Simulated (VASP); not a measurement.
Write the native input for VASP 6.6.1 that does the following.

- Task: relaxation of cell and atoms
- Functional: PBE
- Potentials or basis: VASP PAW PBE potentials, release 64 (V_sv, Co, C, N)
- Cutoff: 600 eV
- k mesh: 6 × 6 × 6
- Occupations: gaussian, width 0.1 eV
- Spin: collinear spin, ferromagnetic start
- Starting moments: [1.43, 0.0, 0.0, 0.0, 0.0, 0.0, 0.0, 0.0, 0.0, 0.0, 0.0, 0.0, 0.0, 0.0] μB
- Dipole correction: no
- Further INCAR settings: ALGO = Normal; EDIFF = 1e-07; IBRION = 2; EDIFFG = -0.01; NSW = 100; ISIF = 3

The structure of VCoC6N6 lies in POSCAR:

```
VCoC6N6
1.0
    0.0000000000      5.1300102397      5.1300102397
    5.1300102397      0.0000000000      5.1300102397
    5.1300102397      5.1300102397      0.0000000000
V Co C N
1 1 6 6
Direct
    0.0000000000      0.0000000000      0.0000000000
    0.5000000000      0.5000000000      0.5000000000
    0.7957875639      0.2042124361      0.2042124361
    0.2042124361      0.7957875639      0.2042124361
    0.2042124361      0.2042124361      0.7957875639
    0.2042124361      0.7957875639      0.7957875639
    0.7957875639      0.2042124361      0.7957875639
    0.7957875639      0.7957875639      0.2042124361
    0.6821800204      0.3178199796      0.3178199796
    0.3178199796      0.6821800204      0.3178199796
    0.3178199796      0.3178199796      0.6821800204
    0.3178199796      0.6821800204      0.6821800204
    0.6821800204      0.3178199796      0.6821800204
    0.6821800204      0.6821800204      0.3178199796
```

These files were run (other wordings do the same):

INCAR

```
PREC = Accurate
ENCUT = 600
EDIFF = 1E-7
ISMEAR = 0
SIGMA = 0.1
LREAL = F
LASPH = T
NELM = 200
ALGO = Normal
ISIF = 3
LWAVE = F
LCHARG = F
ISPIN = 2
MAGMOM = 1.43 0 0 0 0 0 0 0 0 0 0 0 0 0
LORBIT = 11
LMAXMIX = 4
GGA = PE
IBRION = 2
NSW = 100
EDIFFG = -0.01
GGA_COMPAT = F
NELMIN = 4
KPAR = 4
```

KPOINTS

```
regular mesh
0
Gamma
  6 6 6
```

Potentials or basis: VASP PAW PBE potentials, release 64 (V_sv, Co, C, N).

Run with:

```console
$ cat potpaw_PBE.64/V_sv/POTCAR potpaw_PBE.64/Co/POTCAR potpaw_PBE.64/C/POTCAR potpaw_PBE.64/N/POTCAR > POTCAR
$ mpirun -np 4 vasp_std > vasp.out
```

Results of the run:

* Relaxed volume: 19.30 Å³/atom
* Relaxed cell: a = 7.256 Å, b = 7.256 Å, c = 7.256 Å, α = 60.00°, β = 60.00°, γ = 60.00°
* Space group after relaxing (to 0.1 Å): Fm-3m (No. 225)
* Energy gained by relaxing: 0.2 meV/atom
* Ionic steps: 4
* Pressure after relaxing: 0.0 GPa
* Largest force after relaxing: 0.007 eV/Å
* Band gap on the k mesh: zero (filled and empty bands overlap)
* Net moment: 2.00 μB per cell
* Site moments: V +1.58; Co +0.01; C -0.03; N +0.05 μB
* Valence electrons inside the program's atomic spheres: V 11.47; Co 8.63; C 2.58; N 3.89

Caveat: a cell with one magnetic atom can't hold antiferromagnetic order, which such compounds often take.

Wall time 23 min on 4 MPI ranks on Oxide Virtual Turin-like Processor (shared host), peak memory 0.98 GiB a rank.
